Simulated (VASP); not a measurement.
# Sn2TeAs2 (Amm2) in VASP: further runs

Sn2TeAs2 is run at these levels: PBE; tasks: single point.

Everything below comes from runs of VASP 6.6.1. Logs are shortened: lines on timing, memory, paths and dates and some standing lists are left out, and cuts for length are marked.

## Step 1: The cell of the first run

It takes space group Amm2 (No. 38, orthorhombic). Conventional cell: a = 8.605 Å, b = 5.791 Å, c = 5.791 Å, α = 90.00°, β = 90.00°, γ = 90.00°. Sn (site symmetry m) has 1 Te at 2.88 Å and 4 As at 2.90 to 2.96 Å and 1 Sn at 3.33 Å within 3.8 Å. Te (site symmetry mm2) has 2 Sn at 2.88 Å and 2 As at 3.52 Å within 3.8 Å. Within 3.2 Å of As (site symmetry m) lie 1 As at 2.44 Å and 4 Sn at 2.90 to 2.96 Å.

The cell was generated, and may not be a known phase.

## Step 2: Single point, PBE

Contents of INCAR:

```
SYSTEM = Sn2TeAs2
PREC = Accurate
ENCUT = 500
EDIFF = 1E-6
ISMEAR = 0
SIGMA = 0.1
LREAL = .False.
LASPH = .True.
NELM = 120
ALGO = Normal
ISIF = 2
LWAVE = .False.
LCHARG = .False.
GGA = PE
NBANDS = 30
GGA_COMPAT = .False.
```

Contents of KPOINTS:

```
Automatic mesh
0
Gamma
  2 4 4
  0 0 0
```

Contents of POSCAR:

```
Sn2TeAs2
1.0
    8.6053692965      0.0000000000      0.0000000000
    0.0000000000      2.8956123442      2.8953802492
    0.0000000000     -2.8956123442      2.8953802492
Sn Te As
2 1 2
Direct
    0.1935192646      0.2443353144      0.2443353144
    0.8064807354      0.2443353144      0.2443353144
    0.5000000000      0.0441259424      0.0441259424
    0.1417721388      0.7489290694      0.7489290694
    0.8582278612      0.7489290694      0.7489290694
```

Potentials or basis: VASP PAW PBE potentials, release 64 (Sn_d, Te, As).

Launch:

```sh
$ cat potpaw_PBE.64/Sn_d/POTCAR potpaw_PBE.64/Te/POTCAR potpaw_PBE.64/As/POTCAR > POTCAR
$ mpirun -np 1 vasp_std > vasp.out
```

OUTCAR:

```text
SYSTEM = Sn2TeAs2
   PREC = Accurate
   ENCUT = 500
   EDIFF = 1E-6
   ISMEAR = 0
   LREAL = .False.
   LASPH = .True.
   NELM = 120
   ISIF = 2
   GGA = PE

 ion  position               nearest neighbor table
   1  0.194  0.244  0.244-   3 2.88   4 2.90   4 2.93   4 2.93   4 2.96   2 3.33
   2  0.806  0.244  0.244-   3 2.88   5 2.90   5 2.93   5 2.93   5 2.96   1 3.33
   3  0.500  0.044  0.044-   1 2.88   2 2.88
   4  0.142  0.749  0.749-   5 2.44   1 2.90   1 2.93   1 2.93   1 2.96
   5  0.858  0.749  0.749-   4 2.44   2 2.90   2 2.93   2 2.93   2 2.96

  LATTYP: Found a base centered orthorhombic cell.
 ALAT       =     5.7907604984
 B/A-ratio  =     1.0000801605
 C/A-ratio  =     1.4860516678

  Lattice vectors:

 A1 = (   0.0000000000,   2.8956123442,   2.8953802492)
 A2 = (   0.0000000000,  -2.8956123442,   2.8953802492)
 A3 = (   8.6053692965,   0.0000000000,   0.0000000000)

Analysis of symmetry for initial positions (statically):
=====================================================================
 Subroutine PRICEL returns:
 Original cell was already a primitive cell.

 Routine SETGRP: Setting up the symmetry group for a
 base centered orthorhombic supercell.

 Subroutine GETGRP returns: Found  4 space group operations
 (whereof  4 operations were pure point group operations)
 out of a pool of  8 trial point group operations.

The static configuration has the point symmetry C_2v.

Analysis of symmetry for dynamics (positions and initial velocities):
=====================================================================
 Subroutine PRICEL returns:
 Original cell was already a primitive cell.

 Routine SETGRP: Setting up the symmetry group for a
 base centered orthorhombic supercell.

 Subroutine GETGRP returns: Found  4 space group operations
 (whereof  4 operations were pure point group operations)
 out of a pool of  8 trial point group operations.

The dynamic configuration has the point symmetry C_2v.

 Subroutine INISYM returns: Found  4 space group operations
 (whereof  4 operations are pure point group operations),
 and found     1 'primitive' translations

----------------------------------------------------------------------------------------

                                     Primitive cell

  volume of cell :     144.2931

  direct lattice vectors                    reciprocal lattice vectors
     8.605369296  0.000000000  0.000000000     0.116206518  0.000000000  0.000000000
     0.000000000  2.895612344  2.895380249     0.000000000  0.172675048  0.172688890
     0.000000000 -2.895612344  2.895380249     0.000000000 -0.172675048  0.172688890

  length of vectors
     8.605369296  4.094850136  4.094850136     0.116206518  0.244209182  0.244209182

  position of ions in fractional coordinates (direct lattice)
     0.193519265  0.244335314  0.244335314
     0.806480735  0.244335314  0.244335314
     0.500000000  0.044125942  0.044125942
     0.141772139  0.748929069  0.748929069
     0.858227861  0.748929069  0.748929069

  ion indices of the primitive-cell ions
   primitive index   ion index
                 1           1
                 2           2
                 3           3
                 4           4
                 5           5

----------------------------------------------------------------------------------------

 KPOINTS: Automatic mesh

Automatic generation of k-mesh.
 Grid dimensions read from file:
 generate k-points for:    2    4    4

 Generating k-lattice:

  Cartesian coordinates                     Fractional coordinates (reciprocal lattice)
     0.058103259  0.000000000  0.000000000     0.500000000  0.000000000  0.000000000
     0.000000000  0.043168762  0.043172222     0.000000000  0.250000000 -0.000000000
     0.000000000 -0.043168762  0.043172222     0.000000000 -0.000000000  0.250000000

  Length of vectors
     0.058103259  0.061052296  0.061052296

  Shift w.r.t. Gamma in fractional coordinates (k-lattice)
     0.000000000  0.000000000  0.000000000

 Subroutine IBZKPT returns following result:
 ===========================================

 Found     14 irreducible k-points:

 Following reciprocal coordinates:
            Coordinates               Weight
  0.000000  0.000000  0.000000      1.000000
  0.500000  0.000000  0.000000      1.000000
  0.000000  0.250000  0.000000      4.000000
  0.500000  0.250000  0.000000      4.000000
  0.000000  0.500000  0.000000      2.000000
  0.500000  0.500000  0.000000      2.000000
  0.000000  0.250000  0.250000      2.000000
  0.500000  0.250000  0.250000      2.000000
  0.000000  0.500000  0.250000      4.000000
  0.500000  0.500000  0.250000      4.000000
  0.000000 -0.250000  0.250000      2.000000
  0.500000 -0.250000  0.250000      2.000000
  0.000000  0.500000  0.500000      1.000000
  0.500000  0.500000  0.500000      1.000000
   k-points           NKPTS =     14   k-points in BZ     NKDIM =     14   number of bands    NBANDS=     30
   number of dos      NEDOS =    301   number of ions     NIONS =      5
   total plane-waves  NPLWV =  57600
   dimension x,y,z NGX =    64 NGY =   30 NGZ =   30
   dimension x,y,z NGXF=   128 NGYF=   60 NGZF=   60
   ions per type =               2   1   2
   NGX,Y,Z   is equivalent  to a cutoff of  12.36, 12.18, 12.18 a.u.
   NGXF,Y,Z  is equivalent  to a cutoff of  24.73, 24.36, 24.36 a.u.
 SYSTEM =  Sn2TeAs2
   PREC   = accura    normal or accurate (medium, high low for compatibility)
   ISTART =      0    job   : 0-new  1-cont  2-samecut
   ICHARG =      2    charge: 1-file 2-atom 10-const
   ISPIN  =      1    spin polarized calculation?
   LNONCOLLINEAR =      F non collinear calculations
   LSORBIT =      F    spin-orbit coupling
   LASPH  =      T    aspherical Exc in radial PAW
   ENCUT  =  500.0 eV  36.75 Ry    6.06 a.u.  15.69  7.47  7.47*2*pi/ulx,y,z
   NELM   =    120;   NELMIN=  2; NELMDL= -5     # of ELM steps
   EDIFF  = 0.1E-05   stopping-criterion for ELM
   LREAL  =      F    real-space projection
   EDIFFG = 0.1E-04   stopping-criterion for IOM
   NSW    =      0    number of steps for IOM
   IBRION =     -1    ionic relax: 0-MD 1-quasi-New 2-CG
   NFREE  =      0    steps in history (QN), initial steepest desc. (CG)
   ISIF   =      2    stress and relaxation
   ISYM   =      2    0-nonsym 1-usesym 2-fastsym
   POTIM  = 0.5000    time-step for ionic-motion
   TEBEG  =    0.0;   TEEND  =   0.0 temperature during run
   PSTRESS=    0.0 pullay stress
   NELECT =      44.0000    total number of electrons
   NUPDOWN=      -1.0000    fix difference up-down
   EMIN   =  10.00;   EMAX   =-10.00  energy-range for DOS
   EFERMI =   0.00;   METHOD = LEGACY
   ISMEAR =     0;   SIGMA  =   0.10  broadening in eV -4-tet -1-fermi 0-gaus
   EFERMI_NEDOS =   21; number of points for ismear=-14 and -15
   IALGO  =     38    algorithm
   IMIX   =      4    mixing-type and parameters
     AMIX     =   0.40;   BMIX     =  1.00
     AMIX_MAG =   1.60;   BMIX_MAG =  1.00
  volume/ion in A,a.u.               =      28.86       194.75
  Fermi-wavevector in a.u.,A,eV,Ry     =   1.101904  2.082297 16.520100  1.214193
  Thomas-Fermi vector in A             =   2.238339
   LORBIT       =      0    0 simple, 1 ext, 2 COOP (PROOUT), +10 PAW based schemes
   GGA     = PE    functional components
   LHFCALC =     F    Hartree Fock is set to
   AEXX    =    0.0000 exact exchange contribution
   IVDW    =     0    specifies the selected vdW correction
   LEPSILON=     F    determine dielectric tensor
   LRPA    =     F    only Hartree local field effects (RPA)
 non-spin polarized calculation
 Gauss-broadening in eV      SIGMA  =   0.10
  energy-cutoff  :      500.00
  volume of cell :      144.29
 maximum number of plane-waves:      3711
 NGX is ok and might be reduce to    64

 number of electron      44.0000007 magnetization

 Free energy of the ion-electron system (eV)
  ---------------------------------------------------
  ext. energy  EPLUGINS =         0.00000000
  ---------------------------------------------------
  free energy    TOTEN  =       -20.29697301 eV

  energy without entropy =      -20.28524732  energy(sigma->0) =      -20.29111017

 E-fermi :   5.1959     XC(G=0):  -9.3616

 val. band max:        5.1648222674   @ k =   0.0000   0.0000   0.0000
 cond. band min:       5.2076102769   @ k =   0.0000   0.2500   0.0000
 fundamental gap:      0.0427880095
 Fermi energy:         5.1959139719

 k-point     1 :       0.0000    0.0000    0.0000
  band No.  band energies     occupation
      1     -16.2558      2.00000
      2     -16.2094      2.00000
      3     -16.2060      2.00000
      4     -16.1993      2.00000
      5     -16.1938      2.00000
      6     -16.1904      2.00000
[... 22 lines left out ...]
     29      10.0349      0.00000
     30      10.8999      0.00000

 k-point     2 :       0.5000    0.0000    0.0000
  band No.  band energies     occupation
      1     -16.2525      2.00000
      2     -16.2092      2.00000
      3     -16.2060      2.00000
      4     -16.1994      2.00000
      5     -16.1942      2.00000
      6     -16.1904      2.00000
[... 22 lines left out ...]
     29      10.3955      0.00000
     30      10.5991      0.00000

 k-point     3 :       0.0000    0.2500    0.0000
  band No.  band energies     occupation
      1     -16.2516      2.00000
      2     -16.2124      2.00000
      3     -16.2017      2.00000
      4     -16.1986      2.00000
      5     -16.1956      2.00000
      6     -16.1934      2.00000
[... 22 lines left out ...]
     29      10.1104      0.00000
     30      10.6954      0.00000

 k-point     4 :       0.5000    0.2500    0.0000
  band No.  band energies     occupation
      1     -16.2483      2.00000
      2     -16.2121      2.00000
      3     -16.2016      2.00000
      4     -16.1988      2.00000
      5     -16.1956      2.00000
      6     -16.1935      2.00000
[... 286 lines left out ...]
     29      10.9210      0.00000
     30      11.1213      0.00000

 k-point    13 :       0.0000    0.5000    0.5000
  band No.  band energies     occupation
      1     -16.2399      2.00000
      2     -16.2277      2.00000
      3     -16.2200      2.00000
      4     -16.2105      2.00000
      5     -16.2009      2.00000
      6     -16.1858      2.00000
[... 22 lines left out ...]
     29      10.3480      0.00000
     30      11.2189      0.00000

 k-point    14 :       0.5000    0.5000    0.5000
  band No.  band energies     occupation
      1     -16.2365      2.00000
      2     -16.2277      2.00000
      3     -16.2200      2.00000
      4     -16.2102      2.00000
      5     -16.2006      2.00000
      6     -16.1870      2.00000
[... 22 lines left out ...]
     29      10.7305      0.00000
     30      12.6973      0.00000

------------------------ aborting loop because EDIFF is reached ----------------------------------------

  FORCE on cell =-STRESS in cart. coord.  units (eV):
  Direction    XX          YY          ZZ          XY          YZ          ZX
  --------------------------------------------------------------------------------------
  -------------------------------------------------------------------------------------
  Total        0.0414183      0.1021902     -0.0245643      0.0000000      0.0000000      0.0000000
  in kB        0.4598939      1.1346820     -0.2727524      0.0000000      0.0000000      0.0000000
  external PRESSURE =       0.4406078 kB  Pullay stress =       0.0000000 kB

 VOLUME and BASIS-vectors are now :
 -----------------------------------------------------------------------------
  energy-cutoff  :      500.00
  volume of cell :      144.29
      direct lattice vectors                 reciprocal lattice vectors
     8.605369296  0.000000000  0.000000000     0.116206518  0.000000000  0.000000000
     0.000000000  2.895612344  2.895380249     0.000000000  0.172675048  0.172688890
     0.000000000 -2.895612344  2.895380249     0.000000000 -0.172675048  0.172688890

 POSITION                                       TOTAL-FORCE (eV/Angst)
 -----------------------------------------------------------------------------------
      1.66530      0.00000      1.41489        -0.030091      0.000000     -0.025917
      6.94006      0.00000      1.41489         0.030091      0.000000     -0.025917
      4.30268      0.00000      0.25552         0.000000      0.000000     -0.143604
      1.22000      0.00000      4.33687         0.080227      0.000000      0.097719
      7.38537      0.00000      4.33687        -0.080227      0.000000      0.097719
 -----------------------------------------------------------------------------------
    total drift:                                0.000000      0.000004     -0.000591

  FREE ENERGIE OF THE ION-ELECTRON SYSTEM (eV)
  ---------------------------------------------------
  free  energy   TOTEN  =       -20.2969730100 eV

  energy  without entropy=      -20.2852473210  energy(sigma->0) =      -20.29111017
```

Wall time 52 s (1 thread of Intel Xeon 8481C, shared host); peak memory 0.25 GiB.

Results:

```yaml
Free_energy: -20.2970 eV
Pressure: 0.0 GPa
Largest_force: 0.144 eV/Å
Band_gap_on_the_k_mesh: zero (bands 22 and 23 overlap by 2.14 eV)
```

Forces on the atoms (eV/Å):
```
Sn  -0.030  0.000 -0.026
Sn   0.030  0.000 -0.026
Te   0.000  0.000 -0.144
As   0.080  0.000  0.098
As  -0.080  0.000  0.098
```

Stress tensor (GPa, compression positive):
```
 0.05  0.00  0.00
 0.00  0.11  0.00
 0.00  0.00 -0.03
```

Caveat: the k points lie up to 0.38 Å⁻¹ apart, too coarse for converged energies and pressures of a metal; spin-orbit coupling is left out, which moves the levels of the heavy elements.

## Step 3: Single point, PBE

Contents of INCAR:

```
PREC     = Accurate       # precision mode
ENCUT    = 500            # plane-wave cutoff, eV
EDIFF    = 1E-6           # SCF threshold, eV
ISMEAR   = 0              # smearing method
SIGMA    = 0.2            # smearing width, eV
LREAL    = F              # projectors in reciprocal space
LASPH    = T              # aspherical terms in the spheres
NELM     = 120            # most SCF steps
ALGO     = Normal         # electronic algorithm
ISIF     = 2              # what is computed and relaxed
LWAVE    = F              # write WAVECAR
LCHARG   = F              # write CHGCAR
GGA      = PE             # functional
NBANDS   = 30             # bands
GGA_COMPAT= F
```

Contents of KPOINTS:

```
regular mesh
0
Gamma
  3 4 4
```

Edit POSCAR of step 2 so:

```diff
@@ -10,3 +10,3 @@
     0.8064807354      0.2443353144      0.2443353144
-    0.5000000000      0.0441259424      0.0441259424
+    0.5000000000      1.0441259424      1.0441259424
     0.1417721388      0.7489290694      0.7489290694
```

Potentials or basis: VASP PAW PBE potentials, release 64 (Sn_d, Te, As).

Launch:

```sh
$ cat potpaw_PBE.64/Sn_d/POTCAR potpaw_PBE.64/Te/POTCAR potpaw_PBE.64/As/POTCAR > POTCAR
$ mpirun -np 1 vasp_std > vasp.out
```

OUTCAR:

```text
PREC = Accurate
   ENCUT = 500
   EDIFF = 1E-6
   ISMEAR = 0
   LREAL = F
   LASPH = T
   NELM = 120
   ISIF = 2
   GGA = PE

 ion  position               nearest neighbor table
   1  0.194  0.244  0.244-   3 2.88   4 2.90   4 2.93   4 2.93   4 2.96   2 3.33
   2  0.806  0.244  0.244-   3 2.88   5 2.90   5 2.93   5 2.93   5 2.96   1 3.33
   3  0.500  0.044  0.044-   1 2.88   2 2.88
   4  0.142  0.749  0.749-   5 2.44   1 2.90   1 2.93   1 2.93   1 2.96
   5  0.858  0.749  0.749-   4 2.44   2 2.90   2 2.93   2 2.93   2 2.96

  LATTYP: Found a base centered orthorhombic cell.
 ALAT       =     5.7907604984
 B/A-ratio  =     1.0000801605
 C/A-ratio  =     1.4860516678

  Lattice vectors:

 A1 = (   0.0000000000,   2.8956123442,   2.8953802492)
 A2 = (   0.0000000000,  -2.8956123442,   2.8953802492)
 A3 = (   8.6053692965,   0.0000000000,   0.0000000000)

Analysis of symmetry for initial positions (statically):
=====================================================================
 Subroutine PRICEL returns:
 Original cell was already a primitive cell.

[... 165 lines left out ...]
 E-fermi :   5.1644     XC(G=0):  -9.3613

 val. band max:        5.1505074430   @ k =   0.0000   0.0000   0.0000
 cond. band min:       5.1988881997   @ k =   0.0000   0.2500   0.0000
 fundamental gap:      0.0483807567
 Fermi energy:         5.1643633422

 k-point     1 :       0.0000    0.0000    0.0000
  band No.  band energies     occupation
      1     -16.2505      2.00000
      2     -16.2035      2.00000
      3     -16.1988      2.00000
      4     -16.1918      2.00000
      5     -16.1868      2.00000
      6     -16.1831      2.00000
[... 451 lines left out ...]
     29      11.8559      0.00000
     30      12.1607      0.00000

------------------------ aborting loop because EDIFF is reached ----------------------------------------

  FORCE on cell =-STRESS in cart. coord.  units (eV):
  Direction    XX          YY          ZZ          XY          YZ          ZX
  --------------------------------------------------------------------------------------
  -------------------------------------------------------------------------------------
  Total        0.0976747      0.0131458      0.0542603      0.0000000      0.0000000      0.0000000
  in kB        1.0845443      0.1459666      0.6024859      0.0000000      0.0000000      0.0000000
  external PRESSURE =       0.6109989 kB  Pullay stress =       0.0000000 kB

 VOLUME and BASIS-vectors are now :
 -----------------------------------------------------------------------------
  energy-cutoff  :      500.00
  volume of cell :      144.29
      direct lattice vectors                 reciprocal lattice vectors
     8.605369296  0.000000000  0.000000000     0.116206518  0.000000000  0.000000000
     0.000000000  2.895612344  2.895380249     0.000000000  0.172675048  0.172688890
     0.000000000 -2.895612344  2.895380249     0.000000000 -0.172675048  0.172688890

 POSITION                                       TOTAL-FORCE (eV/Angst)
 -----------------------------------------------------------------------------------
      1.66530      0.00000      1.41489        -0.001333      0.000000     -0.001677
      6.94006      0.00000      1.41489         0.001333      0.000000     -0.001677
      4.30268      0.00000      0.25552         0.000000      0.000000      0.005679
      1.22000      0.00000      4.33687        -0.000476      0.000000     -0.001162
      7.38537      0.00000      4.33687         0.000476      0.000000     -0.001162
 -----------------------------------------------------------------------------------
    total drift:                                0.000000      0.000004     -0.000307

  FREE ENERGIE OF THE ION-ELECTRON SYSTEM (eV)
  ---------------------------------------------------
  free  energy   TOTEN  =       -20.2799221484 eV

  energy  without entropy=      -20.2529929429  energy(sigma->0) =      -20.26645755
```

Run time: 64 s. Hardware: 1 thread of Intel Xeon 8481C, shared host; peak memory 0.25 GiB.

What came out:

```yaml
Free_energy: -20.2799 eV
Pressure: 0.1 GPa
Largest_force: 0.006 eV/Å
Band_gap_on_the_k_mesh: zero (bands 22 and 23 overlap by 2.08 eV)
```

Forces on the atoms (eV/Å):
```
Sn  -0.001  0.000 -0.002
Sn   0.001  0.000 -0.002
Te   0.000  0.000  0.006
As   0.000  0.000 -0.001
As   0.000  0.000 -0.001
```

Caveat: the k points lie up to 0.38 Å⁻¹ apart, too coarse for converged energies and pressures of a metal; spin-orbit coupling is left out, which moves the levels of the heavy elements.

The gap in the log of VASP goes by the Fermi energy; the results here count the filled bands.